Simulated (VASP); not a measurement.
# BeTe (P1) in VASP: further runs, part 2 of 2

VASP 6.6.1. Earlier steps stand in the parts before.

## 3. Single point, r2SCAN

This run uses another cell than the first one, of 19.45 Å³/atom, 1.006 times its volume.

File POSCAR:

```
BeTe
1.0
    0.0000000000      5.3789590000      5.3789590000
    5.3789590000      0.0000000000      5.3789590000
    5.3789590000      5.3789590000      0.0000000000
Be Te
8 8
Direct
    0.0401486607     -0.0157452399      0.0252158457
   -0.0352042096      0.0028773225      0.4600951597
   -0.1120124730      0.4940771067      0.0728227339
    0.0054689950      0.4937882033      0.4910886103
    0.5774916671      0.0071614229     -0.0547561340
    0.3778671672      0.0223271826      0.5544758754
    0.4858833280      0.5258163336      0.0211144015
    0.6044255961      0.5149413669      0.4465331489
    0.2544936669      0.2516648668      0.2472597393
    0.2561121957      0.2277212003      0.7557581309
    0.2510967271      0.7456000315      0.2574241596
    0.2484993844      0.7486166003      0.7319317734
    0.7437037538      0.2358318775      0.2643669528
    0.7367967482      0.2705479815      0.7530723882
    0.7711384303      0.7544342688      0.2201271659
    0.7495488439      0.7363066906      0.7595325601
```

File INCAR.step1:

```
  PREC = Accurate
  ENCUT = 520
  ISMEAR = -1
  SIGMA = 0.146
  LREAL = Auto
  LASPH = True
  NELM = 60
  NBANDS = 46
  GGA = PE
  ALGO = Normal
  EDIFF = 1E-4
  LWAVE = True
  LCHARG = False
```

File INCAR.step2:

```
  PREC = Accurate
  ENCUT = 520
  EDIFF = 1E-6
  ISMEAR = -1
  SIGMA = 0.146
  LREAL = Auto
  LASPH = True
  NELM = 60
  ALGO = Normal
  ISIF = 2
  LWAVE = False
  LCHARG = True
  METAGGA = R2SCAN
  LMIXTAU = True
  LELF = True
  LVHAR = True
  NBANDS = 46
  ISTART = 1
```

File KPOINTS:

```
Automatic mesh
0
Gamma
  2 2 2
```

Potentials or basis: VASP PAW PBE potentials, release 64 (Be, Te).

Command:

```bash
$ cat potpaw_PBE.64/Be/POTCAR potpaw_PBE.64/Te/POTCAR > POTCAR
$ cp INCAR.step1 INCAR
$ mpirun -np 1 vasp_std > vasp.out
$ cp INCAR.step2 INCAR
$ mpirun -np 1 vasp_std > vasp.out
```

OUTCAR:

```text
PREC = Accurate
   ENCUT = 520
   EDIFF = 1E-6
   ISMEAR = -1
   LREAL = Auto
   LASPH = True
   NELM = 60
   ISIF = 2
   METAGGA = R2SCAN
   ISTART = 1

 ion  position               nearest neighbor table
   1  0.040  0.984  0.025-  11 2.39  10 2.49  13 2.67  15 2.72  12 2.89
   2  0.965  0.003  0.460-  13 2.25  11 2.52  16 2.64   9 2.93  12 2.99
   3  0.888  0.494  0.073-  13 2.21  15 2.33  16 2.52   9 3.01
   4  0.005  0.494  0.491-   9 2.61  14 2.65  11 2.68  15 2.72  16 2.75  10 2.77
   5  0.577  0.007  0.945-  14 2.31  16 2.51  15 2.54  10 2.81   9 2.97
   6  0.378  0.022  0.554-  12 2.24  10 2.27   9 2.42
   7  0.486  0.526  0.021-  11 2.45  16 2.57  13 2.71   9 2.73  14 2.82  12 2.86
   8  0.604  0.515  0.447-  15 2.21  14 2.46  13 2.60  12 2.89  11 3.00
   9  0.254  0.252  0.247-   6 2.42   4 2.61   7 2.73   2 2.93   5 2.97   3 3.01
  10  0.256  0.228  0.756-   6 2.27   1 2.49   4 2.77   5 2.81
  11  0.251  0.746  0.257-   1 2.39   7 2.45   2 2.52   4 2.68   8 3.00  12 3.61
  12  0.248  0.749  0.732-   6 2.24   7 2.86   1 2.89   8 2.89   2 2.99  11 3.61  15 3.67  14 3.68

  13  0.744  0.236  0.264-   3 2.21   2 2.25   8 2.60   1 2.67   7 2.71
  14  0.737  0.271  0.753-   5 2.31   8 2.46   4 2.65   7 2.82  16 3.62  12 3.68
  15  0.771  0.754  0.220-   8 2.21   3 2.33   5 2.54   1 2.72   4 2.72  16 3.66  12 3.67
  16  0.750  0.736  0.760-   5 2.51   3 2.52   7 2.57   2 2.64   4 2.75  14 3.62  15 3.66

  LATTYP: Found a face centered cubic cell.
 ALAT       =    10.7579180000

  Lattice vectors:

 A1 = (   0.0000000000,   5.3789590000,   5.3789590000)
 A2 = (   5.3789590000,   0.0000000000,   5.3789590000)
 A3 = (   5.3789590000,   5.3789590000,   0.0000000000)

Analysis of symmetry for initial positions (statically):
=====================================================================
 Subroutine PRICEL returns:
 Original cell was already a primitive cell.

 Routine SETGRP: Setting up the symmetry group for a
 face centered cubic supercell.

 Subroutine GETGRP returns: Found  1 space group operations
 (whereof  1 operations were pure point group operations)
 out of a pool of 48 trial point group operations.

The static configuration has the point symmetry C_1 .

Analysis of symmetry for dynamics (positions and initial velocities):
=====================================================================
 Subroutine PRICEL returns:
 Original cell was already a primitive cell.

 Routine SETGRP: Setting up the symmetry group for a
 face centered cubic supercell.

 Subroutine GETGRP returns: Found  1 space group operations
 (whereof  1 operations were pure point group operations)
 out of a pool of 48 trial point group operations.

The dynamic configuration has the point symmetry C_1 .

 Subroutine INISYM returns: Found  1 space group operations
 (whereof  1 operations are pure point group operations),
 and found     1 'primitive' translations

----------------------------------------------------------------------------------------

                                     Primitive cell

  volume of cell :     311.2610

  direct lattice vectors                    reciprocal lattice vectors
[... 73 lines left out ...]
  0.500000  0.000000  0.000000      1.000000
  0.000000  0.500000  0.000000      1.000000
  0.000000  0.000000  0.500000      1.000000
  0.500000  0.500000  0.500000      1.000000
  0.500000  0.500000  0.000000      1.000000
  0.000000  0.500000  0.500000      1.000000
  0.500000  0.000000  0.500000      1.000000
   k-points           NKPTS =      8   k-points in BZ     NKDIM =      8   number of bands    NBANDS=     46
   number of dos      NEDOS =    301   number of ions     NIONS =     16
   total plane-waves  NPLWV = 216000
   dimension x,y,z NGX =    60 NGY =   60 NGZ =   60
   dimension x,y,z NGXF=   120 NGYF=  120 NGZF=  120
   ions per type =               8   8
   NGX,Y,Z   is equivalent  to a cutoff of  13.11, 13.11, 13.11 a.u.
   NGXF,Y,Z  is equivalent  to a cutoff of  26.23, 26.23, 26.23 a.u.
 SYSTEM =  unknown system
   PREC   = accura    normal or accurate (medium, high low for compatibility)
   ISTART =      1    job   : 0-new  1-cont  2-samecut
   ICHARG =      0    charge: 1-file 2-atom 10-const
   ISPIN  =      1    spin polarized calculation?
   LNONCOLLINEAR =      F non collinear calculations
   LSORBIT =      F    spin-orbit coupling
   LASPH  =      T    aspherical Exc in radial PAW
   ENCUT  =  520.0 eV  38.22 Ry    6.18 a.u.  14.14 14.14 14.14*2*pi/ulx,y,z
   NELM   =     60;   NELMIN=  2; NELMDL=  0     # of ELM steps
   EDIFF  = 0.1E-05   stopping-criterion for ELM
   LREAL  =      T    real-space projection
   EDIFFG = 0.1E-04   stopping-criterion for IOM
   NSW    =      0    number of steps for IOM
   IBRION =     -1    ionic relax: 0-MD 1-quasi-New 2-CG
   NFREE  =      0    steps in history (QN), initial steepest desc. (CG)
   ISIF   =      2    stress and relaxation
   ISYM   =      2    0-nonsym 1-usesym 2-fastsym
   POTIM  = 0.5000    time-step for ionic-motion
   TEBEG  =    0.0;   TEEND  =   0.0 temperature during run
   PSTRESS=    0.0 pullay stress
   NELECT =      64.0000    total number of electrons
   NUPDOWN=      -1.0000    fix difference up-down
   EMIN   =  10.00;   EMAX   =-10.00  energy-range for DOS
   EFERMI =   0.00;   METHOD = LEGACY
   ISMEAR =    -1;   SIGMA  =   0.15  broadening in eV -4-tet -1-fermi 0-gaus
   EFERMI_NEDOS =   21; number of points for ismear=-14 and -15
   IALGO  =     38    algorithm
   IMIX   =      4    mixing-type and parameters
     AMIX     =   0.40;   BMIX     =  1.00
     AMIX_MAG =   1.60;   BMIX_MAG =  1.00
  volume/ion in A,a.u.               =      19.45       131.28
  Fermi-wavevector in a.u.,A,eV,Ry     =   0.966258  1.825964 12.703150  0.933655
  Thomas-Fermi vector in A             =   2.096045
   LORBIT       =      0    0 simple, 1 ext, 2 COOP (PROOUT), +10 PAW based schemes
   METAGGA = R2SCAN    functional components
   LHFCALC =     F    Hartree Fock is set to
   AEXX    =    0.0000 exact exchange contribution
   IVDW    =     0    specifies the selected vdW correction
   LEPSILON=     F    determine dielectric tensor
   LRPA    =     F    only Hartree local field effects (RPA)
 non-spin polarized calculation
  energy-cutoff  :      520.00
  volume of cell :      311.26
 maximum number of plane-waves:      8393
 NGX is ok and might be reduce to    60
   NGX = 29   NGY = 29   NGZ = 29

 number of electron      63.9999999 magnetization

 Free energy of the ion-electron system (eV)
  ---------------------------------------------------
  ext. energy  EPLUGINS =         0.00000000
  ---------------------------------------------------
  free energy    TOTEN  =      -233.94894462 eV

  energy without entropy =     -233.71809655  energy(sigma->0) =     -233.83352059

 E-fermi :   7.1982     XC(G=0): -10.2740

 val. band max:        7.1595684430   @ k =   0.0000   0.0000   0.0000
 cond. band min:       7.6213604549   @ k =   0.0000   0.0000   0.0000
 fundamental gap:      0.4617920119
 Fermi energy:         7.1982315918

 k-point     1 :       0.0000    0.0000    0.0000
  band No.  band energies     occupation
      1      -7.0340      2.00000
      2      -5.3389      2.00000
      3      -5.1270      2.00000
      4      -4.9194      2.00000
      5      -4.7764      2.00000
      6      -4.0714      2.00000
[... 365 lines left out ...]
     43      11.0289      0.00000
     44      11.1269      0.00000
 [bands above 44 left out]

------------------------ aborting loop because EDIFF is reached ----------------------------------------

  FORCE on cell =-STRESS in cart. coord.  units (eV):
  Direction    XX          YY          ZZ          XY          YZ          ZX
  --------------------------------------------------------------------------------------
  -------------------------------------------------------------------------------------
  Total       11.6337022     10.5909519     19.5550523      0.4144347      0.8439251      1.3026725
  in kB       59.8830381     54.5156108    100.6572049      2.1332514      4.3439996      6.7053451
  external PRESSURE =      71.6852846 kB  Pullay stress =       0.0000000 kB

 VOLUME and BASIS-vectors are now :
 -----------------------------------------------------------------------------
  energy-cutoff  :      520.00
  volume of cell :      311.26
      direct lattice vectors                 reciprocal lattice vectors
     0.000000000  5.378959000  5.378959000    -0.092954789  0.092954789  0.092954789
     5.378959000  0.000000000  5.378959000     0.092954789 -0.092954789  0.092954789
     5.378959000  5.378959000  0.000000000     0.092954789  0.092954789 -0.092954789

 POSITION                                       TOTAL-FORCE (eV/Angst)
 -----------------------------------------------------------------------------------
      5.42990      0.35159      5.51022        -0.488012     -0.191464      0.650752
      2.49031      7.66443      5.20507        -0.014998      1.903112      0.151379
      3.04933      5.16816      7.43407        -0.396611     -0.396824      1.670515
      5.29761      2.67096      2.68548        -0.266288      0.596416      0.444389
      5.12295      8.19073      3.14483         0.009069     -0.450854     -0.618449
      3.10260      5.01504      2.15263        -0.171889     -0.563867      0.263788
[... 8 lines left out ...]
      5.24213      5.33198      8.20599         0.315731     -0.264196      1.382560
      8.04606      8.11729      7.99236         0.072843      0.429405     -0.237288
 -----------------------------------------------------------------------------------
    total drift:                               -0.001764     -0.007695      0.000146

  FREE ENERGIE OF THE ION-ELECTRON SYSTEM (eV)
  ---------------------------------------------------
  free  energy   TOTEN  =      -233.9489446240 eV

  energy  without entropy=     -233.7180965487  energy(sigma->0) =     -233.83352059
```

It took 18 min on 1 thread of Intel Xeon Platinum 8259CL at 2.50GHz (Skylake/Cascade Lake), shared host; peak memory 0.56 GiB.

What came out:

```
Free energy   : -233.9489 eV
Pressure      : 7.2 GPa
Largest force : 1.949 eV/Å
```

Forces on the atoms (eV/Å):
```
Be  -0.488 -0.191  0.651
Be  -0.015  1.903  0.151
Be  -0.397 -0.397  1.671
Be  -0.266  0.596  0.444
Be   0.009 -0.451 -0.618
Be  -0.172 -0.564  0.264
Be  -0.653 -0.866 -0.451
Be   0.681  0.365 -1.790
Te   0.286 -0.169  0.035
Te   0.707  0.311 -0.255
Te   0.153  0.222 -0.604
Te  -0.294  0.259 -0.432
Te  -0.052 -0.836 -1.139
Te   0.113 -0.347  0.927
Te   0.316 -0.264  1.383
Te   0.073  0.429 -0.237
```

Levels at points of the mesh, in eV from the Fermi level:
| k point | band 30 | band 31 | band 32 | band 33 | band 34 | band 35 |
| --- | --- | --- | --- | --- | --- | --- |
| (0.00, 0.00, 0.00) | -0.60 | -0.36 | -0.25 | -0.11 | -0.04 | 0.42 |
| (0.50, 0.00, 0.00) | -0.71 | -0.39 | -0.28 | 0.64 | 0.83 | 1.14 |
| (0.00, 0.50, 0.00) | -0.48 | -0.45 | -0.35 | 0.73 | 0.81 | 1.05 |
| (0.00, 0.00, 0.50) | -0.75 | -0.51 | -0.15 | 0.52 | 0.86 | 0.94 |
| (0.50, 0.50, 0.50) | -0.69 | -0.60 | -0.12 | 0.63 | 0.79 | 1.01 |
| (0.50, 0.50, 0.00) | -0.80 | -0.66 | -0.58 | 1.16 | 1.36 | 1.86 |
| (0.00, 0.50, 0.50) | -0.85 | -0.73 | -0.46 | 1.21 | 1.48 | 1.79 |
| (0.50, 0.00, 0.50) | -0.92 | -0.63 | -0.54 | 1.03 | 1.40 | 1.70 |

Caveat: the k points lie up to 0.51 Å⁻¹ apart; the PAW data sets were made with another functional, which shifts forces and pressure a little; spin-orbit coupling is left out, which moves the levels of the heavy elements.

## 4. Single point, r2SCAN

This run uses another cell than the first one, of 19.73 Å³/atom, 1.020 times its volume.

File POSCAR:

```
BeTe
1.0
    0.0000000000      5.4041980000      5.4041980000
    5.4041980000      0.0000000000      5.4041980000
    5.4041980000      5.4041980000      0.0000000000
Be Te
8 8
Direct
    0.0645005050     -0.0266243946      0.0257992953
   -0.0213548800     -0.0266966532      0.4595014838
   -0.1371355195      0.5014994824      0.0860219222
    0.0307390662      0.4881899220      0.4958600703
    0.5693051957      0.0102588765     -0.0748009233
    0.3292520000      0.0309157807      0.5505136932
    0.4831807606      0.5339148381      0.0045017781
    0.6079879013      0.5062534718      0.4657753102
    0.2521769188      0.2523478969      0.2465074374
    0.2580068310      0.2132203520      0.7559784079
    0.2510370641      0.7426656092      0.2650269291
    0.2476076931      0.7507063953      0.7235321504
    0.7402797788      0.2300011028      0.2671015200
    0.7364460925      0.2757436904      0.7545566428
    0.7790850742      0.7657052906      0.2018216209
    0.7543881627      0.7267692635      0.7609204918
```

INCAR.step1 is that of step 3.

INCAR.step2 is that of step 3.

File KPOINTS:

```
regular mesh
0
Gamma
  2 2 2
```

Command:

```bash
$ cat potpaw_PBE.64/Be/POTCAR potpaw_PBE.64/Te/POTCAR > POTCAR
$ cp INCAR.step1 INCAR
$ mpirun -np 1 vasp_std > vasp.out
$ cp INCAR.step2 INCAR
$ mpirun -np 1 vasp_std > vasp.out
```

Run time: 17 min. Hardware: 1 thread of Intel Xeon Platinum 8259CL at 2.50GHz (Skylake/Cascade Lake), shared host; peak memory 0.57 GiB.

It converged, with:

```yaml
Free_energy: -234.4082 eV
Pressure: 7.7 GPa
Largest_force: 2.525 eV/Å
```

Forces in eV/Å, atoms in the order of the input:
```
Be  -0.209 -0.612 -0.029
Be   0.572  0.803  0.132
Be  -0.480 -0.414  1.378
Be  -0.322  0.344  0.143
Be   0.100 -0.051  0.088
Be   0.530 -0.197  1.726
Be  -0.832 -0.709 -0.536
Be   0.468 -0.147 -0.270
Te   0.209 -1.172  0.528
Te   0.556  0.471  0.128
Te  -0.678  0.660 -0.525
Te  -1.073  0.980 -2.065
Te   0.204  0.104 -0.877
Te   0.306 -0.171  0.299
Te   0.575 -0.267  0.248
Te   0.074  0.376 -0.368
```

Stress tensor (GPa, compression positive):
```
 6.61  0.06  0.88
 0.06  6.74 -0.39
 0.88 -0.39  9.81
```

Levels at points of the mesh, in eV from the Fermi level:
| k point | band 29 | band 30 | band 31 | band 32 | band 33 | band 34 | band 35 | band 36 |
| --- | --- | --- | --- | --- | --- | --- | --- | --- |
| (0.00, 0.00, 0.00) | -0.72 | -0.57 | -0.30 | -0.17 | -0.12 | 0.07 | 0.72 | 1.74 |
| (0.50, 0.00, 0.00) | -1.30 | -0.74 | -0.66 | -0.37 | 0.75 | 1.03 | 1.09 | 1.49 |
| (0.00, 0.50, 0.00) | -1.01 | -0.61 | -0.48 | -0.25 | 0.75 | 0.85 | 1.21 | 1.31 |
| (0.00, 0.00, 0.50) | -1.06 | -0.79 | -0.49 | -0.31 | 0.59 | 0.96 | 1.03 | 1.48 |
| (0.50, 0.50, 0.50) | -1.07 | -0.99 | -0.66 | -0.20 | 0.62 | 0.99 | 1.07 | 1.37 |
| (0.50, 0.50, 0.00) | -1.48 | -0.82 | -0.74 | -0.59 | 1.39 | 1.53 | 1.86 | 2.08 |
| (0.00, 0.50, 0.50) | -1.61 | -0.97 | -0.76 | -0.56 | 1.41 | 1.50 | 2.07 | 2.23 |
| (0.50, 0.00, 0.50) | -1.47 | -0.99 | -0.68 | -0.46 | 1.15 | 1.68 | 1.80 | 2.43 |

Caveat: the k points lie up to 0.50 Å⁻¹ apart; the PAW data sets were made with another functional, which shifts forces and pressure a little; spin-orbit coupling is left out, which moves the levels of the heavy elements.

## 5. The runs side by side

| cell | pressure (GPa) | largest force (eV/Å) |
| --- | --- | --- |
| a = 7.592 Å, angles 60.0°, 16 atoms | 3.7 | 1.02 |
| a = 7.607 Å, angles 60.0°, 16 atoms | 7.2 | 1.95 |
| a = 7.643 Å, angles 60.0°, 16 atoms | 7.7 | 2.52 |

Alike in all rows: task single point; level r2SCAN; potentials or basis VASP PAW PBE potentials, release 64 (Be, Te); no spin polarisation; k mesh 2 × 2 × 2; cutoff (eV) 520; smearing fermi-dirac 0.146 eV.

Caveats: all runs use coarse meshes; the PAW data sets were made with another functional, which shifts forces and pressure a little; spin-orbit coupling is left out, which moves the levels of the heavy elements.

Total energies depend on the potentials used, so only differences within one code and one set of settings carry meaning.
